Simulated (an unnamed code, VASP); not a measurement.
Two plane-wave programs on Al

INCAR

```
SYSTEM = Al
ALGO     = Fast           ! electronic algorithm
EDIFF    = 1E-6           ! SCF threshold, eV
ENCUT    = 520            ! plane-wave cutoff, eV
GGA      = PS             ! functional
ISIF     = 2              ! what is computed and relaxed
ISMEAR   = 0              ! smearing method
LASPH    = .True.         ! aspherical terms in the spheres
LCHARG   = .False.        ! write CHGCAR
LREAL    = .False.        ! projectors in reciprocal space
LWAVE    = .False.        ! write WAVECAR
NBANDS   = 14             ! bands
NELM     = 80             ! most SCF steps
PREC     = Accurate       ! precision mode
SIGMA    = 0.15           ! smearing width, eV
```

File KPOINTS:

```
k-points
0
Gamma
  16 16 5
  0 0 0
```

Contents of POSCAR:

```
Al
1.0
   -1.6063180831      1.6063180831     -1.6063180831
   -1.6063180831     -1.6063180831      1.6063180831
   -0.9637908499      5.7827450994      7.0677995658
Al
4
Direct
   -0.0875000000     -0.4375000000      0.8750000000
    0.4875000000      0.4375000000      0.1250000000
   -0.0375000000     -0.1875000000      0.3750000000
    0.4375000000      0.1875000000      0.6250000000
```

Input for the unnamed code:

```yaml
crystal:
  lattice:
    - [-1.6063180831, 1.6063180831, -1.6063180831]
    - [-1.6063180831, -1.6063180831, 1.6063180831]
    - [-0.9637908499, 5.7827450994, 7.0677995658]
  atoms:
    - { symbol: Al, position: [-0.0875, -0.4375, 0.875] }
    - { symbol: Al, position: [0.4875, 0.4375, 0.125] }
    - { symbol: Al, position: [-0.0375, -0.1875, 0.375] }
    - { symbol: Al, position: [0.4375, 0.1875, 0.625] }
basis:
  ecutwfc: 420
kpoints:
  mp_grid: { grid: [16, 16, 5] }
hamiltonian:
  xc: pbesol
  pseudopotentials: { kind: paw, paw: { folder: soft_1 } }
scf:
  occupations: { method: gaussian, width: 0.15 }
output:
  forces: true
  stress: true
  eigenvalues: true
```

Alike in both runs: task single point; functional PBEsol; k mesh 16 × 16 × 5; occupations gaussian, width 0.15 eV; no spin polarisation.

```csv
,VASP,unnamed code
version,VASP 6.6.1,unnamed code
potentials or method,"VASP PAW PBE potentials, release 64 (Al)","scalar-relativistic, plane waves, PAW"
plane-wave cutoff (eV),520,420
valence electrons in the cell,12,12
```

```tsv
	VASP	unnamed code	unnamed code less VASP
gap on the k mesh at the Fermi level (eV)	none	none	-
pressure (GPa)	1.4	1.3	-0.09
traceless stress, the component that is largest in VASP (GPa)	2.50	2.49	-0.017
rms of the force components (eV/Å)	0.301	0.299	-0.0020
```

VASP's potentials were made for PBE, not for PBEsol, and the unnamed code warns of the same on its side. Atom by atom the forces differ by 0.002 eV/Å (rms over components). A gap of «none» marks a metal or a gap that the smearing closes.

Time and hardware:

- unnamed code: 33 s of wall time on 2 threads of an Arm Neoverse N1, started by `dft run input.yaml --threads 2 --pin off --max-ram 4096MiB --backend cpu --events-out ev --progress --plain --runs-dir out`.

Each run was timed once on a shared host, so it is rough. A time includes anything else that the run computed. The unnamed code was a development build. These times show the scale of the cost.
